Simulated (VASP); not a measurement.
Here is a VASP 6.6.1 calculation.

The input INCAR:

```
SYSTEM = Si12N16F
ALGO = Normal
EDIFF = 1E-6
ENCUT = 520
GGA = PE
GGA_COMPAT = .False.
ISIF = 2
ISMEAR = -1
LASPH = .True.
LCHARG = .False.
LREAL = .False.
LWAVE = .False.
NBANDS = 88
NELECT = 136.0
NELM = 120
PREC = Accurate
SIGMA = 0.01
```

File KPOINTS:

```
k-points
0
Gamma
  1 1 1
  0 0 0
```

The input POSCAR:

```
Si12N16F
1.0
    7.6633883341      0.0000000029      0.0000000000
   -3.8316941696      6.6366889750      0.0000000000
    0.0000000000      0.0000000000      5.8522780000
Si N F
12 16 1
Direct
    0.2312957176      0.8268953896      0.3716272464
    0.4177043172      0.2385621919      0.1210633067
    0.8397258122      0.6399816844      0.1214661109
    0.1771057688      0.4054981406      0.3708038419
    0.5905207536      0.7729257134      0.3699529791
    0.7718747477      0.1872780639      0.1210445737
    0.2313023699      0.8270908794      0.8704540365
    0.4050889365      0.2301170794      0.6210345669
    0.8260206672      0.5962727707      0.6212031316
    0.1770752683      0.4053814503      0.8712275549
    0.5903874165      0.7728021863      0.8718045215
    0.7715715539      0.1772549139      0.6210404922
    0.3306605943      0.6671306786      0.3797473293
    0.6785813875      0.3529143883      0.1210348790
    0.9700708035      0.6653570505      0.3771427880
    0.3216421310      0.9708567381      0.1210395937
    0.6230067172      0.6707170087      0.1208481198
    0.3301777372      0.2950579942      0.3714059771
    0.0376690373      0.3367683262      0.1209921530
    0.7033990230      0.0381922020      0.3693641548
    0.3304467362      0.6670904813      0.8621488918
    0.6659893360      0.3345580911      0.6213243324
    0.9699207771      0.6669507929      0.8654778388
    0.2969838402      0.9687494213      0.6209573825
    0.6758590868      0.7134609216      0.6208531734
    0.3299685378      0.2948092831      0.8706938508
    0.0349459147      0.3251939415      0.6210332977
    0.7036483945      0.0380964639      0.8727110126
   -0.0341307327     -0.0828746952      0.1237349816
```

Potentials or basis: VASP PAW PBE potentials, release 64 (Si, N, F).

Launch:

```sh
$ cat potpaw_PBE.64/Si/POTCAR potpaw_PBE.64/N/POTCAR potpaw_PBE.64/F/POTCAR > POTCAR
$ mpirun -np 1 vasp_gam > vasp.out
```

Task: Predict the largest force.

Result: 0.088 eV/Å.

Forces in eV/Å, atoms in the order of the input:
```
Si   0.004  0.002  0.007
Si  -0.018 -0.005  0.001
Si   0.002 -0.088 -0.001
Si  -0.002 -0.008  0.002
Si  -0.002  0.002  0.006
Si   0.018 -0.007  0.000
Si   0.003  0.002 -0.007
Si  -0.008 -0.005  0.000
Si   0.003  0.002  0.000
Si  -0.002 -0.007 -0.002
Si  -0.001  0.003 -0.006
Si   0.012  0.001  0.000
N   -0.001 -0.002  0.000
N    0.000  0.001  0.000
N   -0.004  0.007 -0.001
N   -0.005 -0.001  0.000
N    0.015  0.015  0.001
N    0.003  0.000  0.002
N   -0.002 -0.001  0.000
N   -0.002  0.001 -0.001
N    0.000 -0.002  0.001
N   -0.003 -0.001  0.000
N   -0.002  0.005 -0.001
N   -0.002  0.002  0.000
N    0.002 -0.001  0.001
N    0.003  0.000 -0.002
N   -0.001  0.002  0.000
N   -0.002  0.001  0.002
F   -0.007  0.082 -0.003
```

Caveat: the k points lie up to 1.07 Å⁻¹ apart, too coarse for converged energies, forces and pressures; the cell carries a net charge on a neutralising background, which shifts energy and pressure.

Run time: the PBE single point behind this (29 atoms in its input) took 75 s of wall time on one MPI rank of Intel Xeon 8481C. The host was shared, so the time is rough.
